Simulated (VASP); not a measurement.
Input of a VASP 6.6.1 run:

Contents of INCAR:

```
PREC = Accurate ; ENCUT = 600
EDIFF = 1E-6 ; ISMEAR = 0
SIGMA = 0.15 ; LREAL = F
LASPH = T ; NELM = 120
ALGO = Normal ; ISIF = 2
LWAVE = F ; LCHARG = T
GGA = PE ; LELF = T
LVHAR = T ; NBANDS = 46
GGA_COMPAT = F
```

KPOINTS

```
Automatic mesh
0
Gamma
  3 3 3
```

File POSCAR:

```
Zn4Te3O
1.0
   -3.5173798661      3.5173798661      3.5173798661
    3.5173798661     -3.5173798661      3.5173798661
    3.5173798661      3.5173798661     -3.5173798661
Zn Te O
4 3 1
Direct
    0.0000000000      0.0000000000      0.3339900879
    0.0000000000      0.3339900879      0.0000000000
    0.3339900879      0.0000000000      0.0000000000
    0.6660099121      0.6660099121      0.6660099121
    0.5000000000      0.0000000000      0.5000000000
    0.0000000000      0.5000000000      0.5000000000
    0.5000000000      0.5000000000      0.0000000000
    0.0000000000      0.0000000000      0.0000000000
```

Potentials or basis: VASP PAW PBE potentials, release 64 (Zn, Te, O).

The run is started by

```sh
$ cat potpaw_PBE.64/Zn/POTCAR potpaw_PBE.64/Te/POTCAR potpaw_PBE.64/O/POTCAR > POTCAR
$ mpirun -np 1 vasp_std > vasp.out
```

Problem. Predict the largest force.

Solution. 0.006 eV/Å.

Problem. Predict the pressure.

Solution. 0.1 GPa.

Problem. What does it give for the band gap on the k mesh?

Solution. Zero (bands 36 and 37 overlap by 1.77 eV).

Forces on the atoms (eV/Å):
```
Zn  -0.003 -0.003  0.003
Zn  -0.003  0.003 -0.003
Zn   0.003 -0.003 -0.003
Zn   0.003  0.003  0.003
Te   0.000  0.000  0.000
Te   0.000  0.000  0.000
Te   0.000  0.000  0.000
O    0.000  0.000  0.000
```

Caveat: the k points lie up to 0.42 Å⁻¹ apart, too coarse for converged energies and pressures of a metal; spin-orbit coupling is left out, which moves the levels of the heavy elements.

Timing: the PBE single point behind this (8 atoms in its input) took 73 s (wall time) on one MPI rank of Intel Xeon 8481C. The host was shared, so the time is rough.
